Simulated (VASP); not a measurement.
# CdS (Fm-3m) in VASP: a series of runs, part 2 of 2

VASP 6.6.1. The steps go on from the part before.

## (5) Single point, PBE (19.50 Å³/atom)

This run uses another cell than the first one, of 19.50 Å³/atom.

Contents of INCAR:

```
SYSTEM = CdS
ALGO = Normal
EDIFF = 1E-6
ENCUT = 500
GGA = PE
GGA_COMPAT = .FALSE.
ISIF = 2
ISMEAR = 0
LASPH = .TRUE.
LCHARG = .FALSE.
LREAL = .FALSE.
LWAVE = .FALSE.
NBANDS = 16
NELM = 120
PREC = Accurate
SIGMA = 0.03
```

Contents of KPOINTS:

```
k-points
0
G
  12 12 12
  0 0 0
```

Contents of POSCAR:

```
CdS
1.0
    0.0000000000      2.6918115325      2.6918115325
    2.6918115325      0.0000000000      2.6918115325
    2.6918115325      2.6918115325      0.0000000000
Cd S
1 1
Direct
    0.0000000000      0.0000000000      0.0000000000
    0.5000000000      0.5000000000      0.5000000000
```

Potentials or basis: VASP PAW PBE potentials, release 64 (Cd, S).

The run is started by

```sh
$ cat potpaw_PBE.64/Cd/POTCAR potpaw_PBE.64/S/POTCAR > POTCAR
$ mpirun -np 1 vasp_std > vasp.out
```

OUTCAR:

```text
SYSTEM = CdS
   EDIFF = 1E-6
   ENCUT = 500
   GGA = PE
   ISIF = 2
   ISMEAR = 0
   LASPH = .TRUE.
   LREAL = .FALSE.
   NELM = 120
   PREC = Accurate

 ion  position               nearest neighbor table
   1  0.000  0.000  0.000-   2 2.69   2 2.69   2 2.69   2 2.69   2 2.69   2 2.69
   2  0.500  0.500  0.500-   1 2.69   1 2.69   1 2.69   1 2.69   1 2.69   1 2.69

  LATTYP: Found a face centered cubic cell.
 ALAT       =     5.3836230650

  Lattice vectors:

 A1 = (   0.0000000000,   2.6918115325,   2.6918115325)
 A2 = (   2.6918115325,   0.0000000000,   2.6918115325)
 A3 = (   2.6918115325,   2.6918115325,   0.0000000000)

Analysis of symmetry for initial positions (statically):
=====================================================================
 Subroutine PRICEL returns:
 Original cell was already a primitive cell.

 Routine SETGRP: Setting up the symmetry group for a
 face centered cubic supercell.

 Subroutine GETGRP returns: Found 48 space group operations
 (whereof 48 operations were pure point group operations)
 out of a pool of 48 trial point group operations.

The static configuration has the point symmetry O_h .

Analysis of symmetry for dynamics (positions and initial velocities):
=====================================================================
 Subroutine PRICEL returns:
 Original cell was already a primitive cell.

 Routine SETGRP: Setting up the symmetry group for a
 face centered cubic supercell.

 Subroutine GETGRP returns: Found 48 space group operations
 (whereof 48 operations were pure point group operations)
 out of a pool of 48 trial point group operations.

The dynamic configuration has the point symmetry O_h .

 Subroutine INISYM returns: Found 48 space group operations
 (whereof 48 operations are pure point group operations),
 and found     1 'primitive' translations

----------------------------------------------------------------------------------------

[... 110 lines left out ...]
   IMIX   =      4    mixing-type and parameters
     AMIX     =   0.40;   BMIX     =  1.00
     AMIX_MAG =   1.60;   BMIX_MAG =  1.00
  volume/ion in A,a.u.               =      19.50       131.62
  Fermi-wavevector in a.u.,A,eV,Ry     =   1.265060  2.390616 21.774438  1.600376
  Thomas-Fermi vector in A             =   2.398333
   LORBIT       =      0    0 simple, 1 ext, 2 COOP (PROOUT), +10 PAW based schemes
   GGA     = PE    functional components
   LHFCALC =     F    Hartree Fock is set to
   AEXX    =    0.0000 exact exchange contribution
   IVDW    =     0    specifies the selected vdW correction
   LEPSILON=     F    determine dielectric tensor
   LRPA    =     F    only Hartree local field effects (RPA)
 non-spin polarized calculation
 Gauss-broadening in eV      SIGMA  =   0.03
  energy-cutoff  :      500.00
  volume of cell :       39.01
 maximum number of plane-waves:      1004
   NGX = 13   NGY = 13   NGZ = 13

 number of electron      18.0000008 magnetization

 Free energy of the ion-electron system (eV)
  ---------------------------------------------------
  ext. energy  EPLUGINS =         0.00000000
  ---------------------------------------------------
  free energy    TOTEN  =        -5.83256700 eV

  energy without entropy =       -5.83256700  energy(sigma->0) =       -5.83256700

 E-fermi :   3.5270     XC(G=0): -10.6410

 val. band max:        3.3989131397   @ k =   0.5000   0.0000   0.0000
 cond. band min:       3.6454637967   @ k =   0.5000   0.5000   0.0000
 fundamental gap:      0.2465506570
 Fermi energy:         3.5270034187

 k-point     1 :       0.0000    0.0000    0.0000
  band No.  band energies     occupation
      1      -9.7525      2.00000
      2      -4.3285      2.00000
      3      -4.3285      2.00000
      4      -4.3274      2.00000
      5      -4.3274      2.00000
      6      -4.3274      2.00000
[... 433 lines left out ...]
      3      -4.5834      2.00000
      4      -4.4448      2.00000
      5      -4.0959      2.00000
      6      -4.0431      2.00000
[... 8 lines left out ...]
     15      15.8313      0.00000
     16      17.2997      0.00000

 [... further k-points ...]

------------------------ aborting loop because EDIFF is reached ----------------------------------------

  FORCE on cell =-STRESS in cart. coord.  units (eV):
  Direction    XX          YY          ZZ          XY          YZ          ZX
  --------------------------------------------------------------------------------------
  -------------------------------------------------------------------------------------
  Total        1.3663504      1.3663504      1.3663504      0.0000000      0.0000000      0.0000000
  in kB       56.1188440     56.1188440     56.1188440      0.0000000      0.0000000      0.0000000
  external PRESSURE =      56.1188440 kB  Pullay stress =       0.0000000 kB

 VOLUME and BASIS-vectors are now :
 -----------------------------------------------------------------------------
  energy-cutoff  :      500.00
  volume of cell :       39.01
      direct lattice vectors                 reciprocal lattice vectors
     0.000000000  2.691811533  2.691811533    -0.185748517  0.185748517  0.185748517
     2.691811533  0.000000000  2.691811533     0.185748517 -0.185748517  0.185748517
     2.691811533  2.691811533  0.000000000     0.185748517  0.185748517 -0.185748517

 POSITION                                       TOTAL-FORCE (eV/Angst)
 -----------------------------------------------------------------------------------
      0.00000      0.00000      0.00000         0.000000      0.000000      0.000000
      2.69181      2.69181      2.69181        -0.000000     -0.000000     -0.000000
 -----------------------------------------------------------------------------------
    total drift:                                0.000000      0.000000      0.000000

  FREE ENERGIE OF THE ION-ELECTRON SYSTEM (eV)
  ---------------------------------------------------
  free  energy   TOTEN  =        -5.8325670038 eV

  energy  without entropy=       -5.8325670038  energy(sigma->0) =       -5.83256700
```

OSZICAR:

```text
N       E                     dE             d eps       ncg     rms          rms(c)
DAV:   1     0.108667910681E+03    0.10867E+03   -0.93103E+03  2352   0.104E+03
DAV:   2    -0.266306958882E+01   -0.11133E+03   -0.10450E+03  2816   0.257E+02
DAV:   3    -0.637987801311E+01   -0.37168E+01   -0.37111E+01  2752   0.496E+01
DAV:   4    -0.639635900812E+01   -0.16481E-01   -0.16480E-01  2864   0.330E+00
DAV:   5    -0.639650637788E+01   -0.14737E-03   -0.14737E-03  2760   0.300E-01    0.838E+00
DAV:   6    -0.585987071237E+01    0.53664E+00   -0.82019E-01  3128   0.119E+01    0.688E+00
DAV:   7    -0.583329125137E+01    0.26579E-01   -0.17871E-01  2888   0.305E+00    0.347E+00
DAV:   8    -0.583272825427E+01    0.56300E-03   -0.19771E-02  2672   0.178E+00    0.346E-01
DAV:   9    -0.583251260167E+01    0.21565E-03   -0.17283E-03  2920   0.623E-01    0.718E-02
DAV:  10    -0.583254674957E+01   -0.34148E-04   -0.18365E-04  2840   0.149E-01    0.506E-02
DAV:  11    -0.583257017828E+01   -0.23429E-04   -0.36498E-05  2848   0.687E-02    0.122E-02
DAV:  12    -0.583256687199E+01    0.33063E-05   -0.13544E-05  2968   0.485E-02    0.875E-03
DAV:  13    -0.583256700380E+01   -0.13181E-06   -0.12013E-06  2112   0.108E-02
   1 F= -.58325670E+01 E0= -.58325670E+01  d E =-.698378E-11
```

Wall time 32 s (1 thread of Intel Xeon Platinum 8259CL at 2.50GHz (Skylake/Cascade Lake), shared host); peak memory 0.18 GiB.

Results:

```
Free energy            : -5.8326 eV
Pressure               : 5.6 GPa
Band gap on the k mesh : 0.25 eV (least direct gap 1.99 eV)
```

Caveat: the cell stands under pressure; semilocal functionals underestimate gaps, and a narrow one can read as zero.

## (6) Single point, PBE (20.10 Å³/atom)

This run uses another cell than the first one, of 20.10 Å³/atom.

Contents of INCAR:

```
PREC = Accurate
ENCUT = 500
EDIFF = 1E-6
ISMEAR = 0
SIGMA = 0.03
LREAL = False
LASPH = True
NELM = 120
ALGO = Normal
ISIF = 2
LWAVE = False
LCHARG = True
GGA = PE
LELF = True
LVHAR = True
NBANDS = 16
GGA_COMPAT = False
```

Contents of KPOINTS:

```
regular mesh
0
Gamma
  12 12 12
```

Contents of POSCAR:

```
CdS
1.0
    0.0000000000      2.7190033884      2.7190033884
    2.7190033884      0.0000000000      2.7190033884
    2.7190033884      2.7190033884      0.0000000000
Cd S
1 1
Direct
    0.0000000000      0.0000000000      0.0000000000
    0.5000000000      0.5000000000      0.5000000000
```

Potentials or basis: VASP PAW PBE potentials, release 64 (Cd, S).

The run is started by

```sh
$ cat potpaw_PBE.64/Cd/POTCAR potpaw_PBE.64/S/POTCAR > POTCAR
$ mpirun -np 1 vasp_std > vasp.out
```

Run time: 34 s. Hardware: 1 thread of Intel Xeon Platinum 8259CL at 2.50GHz (Skylake/Cascade Lake), shared host; peak memory 0.18 GiB.

It converged, with:

| Item | Value |
| --- | --- |
| Free energy | -5.8642 eV |
| Pressure | 2.8 GPa |
| Band gap on the k mesh | 0.25 eV (least direct gap 1.78 eV) |

Levels at points of the mesh, in eV from the valence-band top:
```tsv
k point	band 5	band 6	band 7	band 8	band 9	band 10	band 11	band 12	band 13	band 14
(0.00, 0.00, 0.00)	-7.65	-7.65	-0.78	-0.78	-0.78	1.00	9.24	9.24	9.24	11.33
(0.50, 0.00, 0.00)	-7.44	-7.44	-4.93	0.00	0.00	3.50	5.90	5.90	6.98	12.37
(0.50, 0.50, 0.00)	-7.37	-6.65	-4.36	-2.21	-2.21	0.25	6.02	9.99	11.41	11.41
```

Caveat: semilocal functionals underestimate gaps, and a narrow one can read as zero. A k mesh can miss the band edges.

## (7) Single point, PBE (20.70 Å³/atom)

This run uses another cell than the first one, of 20.70 Å³/atom.

Contents of INCAR:

```
PREC = Accurate ; ENCUT = 500
EDIFF = 1E-6 ; ISMEAR = 0
SIGMA = 0.03 ; LREAL = F
LASPH = T ; NELM = 120
ALGO = Normal ; ISIF = 2
LWAVE = F ; LCHARG = F
GGA = PE ; NBANDS = 16
GGA_COMPAT = F
```

KPOINTS is that of step 6.

Contents of POSCAR:

```
CdS
1.0
    0.0000000000      2.7456619844      2.7456619844
    2.7456619844      0.0000000000      2.7456619844
    2.7456619844      2.7456619844      0.0000000000
Cd S
1 1
Direct
    0.0000000000      0.0000000000      0.0000000000
    0.5000000000      0.5000000000      0.5000000000
```

The run is started by

```sh
$ cat potpaw_PBE.64/Cd/POTCAR potpaw_PBE.64/S/POTCAR > POTCAR
$ mpirun -np 1 vasp_std > vasp.out
```

Run time: 32 s. Hardware: 1 thread of Intel Xeon Platinum 8259CL at 2.50GHz (Skylake/Cascade Lake), shared host; peak memory 0.18 GiB.

It converged, with:

```
Free energy            : -5.8768 eV
Pressure               : 0.5 GPa
Band gap on the k mesh : 0.25 eV (least direct gap 1.58 eV)
```

Levels at points of the mesh, in eV from the valence-band top:
```tsv
k point	band 6	band 7	band 8	band 9	band 10	band 11	band 12	band 13
(0.00, 0.00, 0.00)	-7.59	-0.72	-0.72	-0.72	0.86	9.23	9.23	9.23
(0.50, 0.00, 0.00)	-7.39	-4.80	-0.01	-0.01	3.53	5.92	5.92	6.72
(0.50, 0.50, 0.00)	-6.67	-4.16	-2.09	-2.09	0.25	6.06	9.79	11.19
```

Caveat: semilocal functionals underestimate gaps, and a narrow one can read as zero. A k mesh can miss the band edges.

## (8) The runs side by side

```tsv
cell	gap on the mesh (eV)	pressure (GPa)
a = 3.687 Å, angles 60.0°, 2 atoms	0.20	17.3
a = 3.727 Å, angles 60.0°, 2 atoms	0.22	12.7
a = 3.768 Å, angles 60.0°, 2 atoms	0.24	8.9
a = 3.807 Å, angles 60.0°, 2 atoms	0.25	5.6
a = 3.845 Å, angles 60.0°, 2 atoms	0.25	2.8
a = 3.883 Å, angles 60.0°, 2 atoms	0.25	0.5
```

Alike in all rows: task single point; level PBE; potentials or basis VASP PAW PBE potentials, release 64 (Cd, S); no spin polarisation; k mesh 12 × 12 × 12; cutoff (eV) 500; smearing gaussian 0.03 eV.

Caveats: semilocal functionals underestimate gaps, and a narrow one can read as zero; the cell stands under pressure (at least some runs).

Total energies depend on the potentials used, so only differences within one code and one set of settings carry meaning.
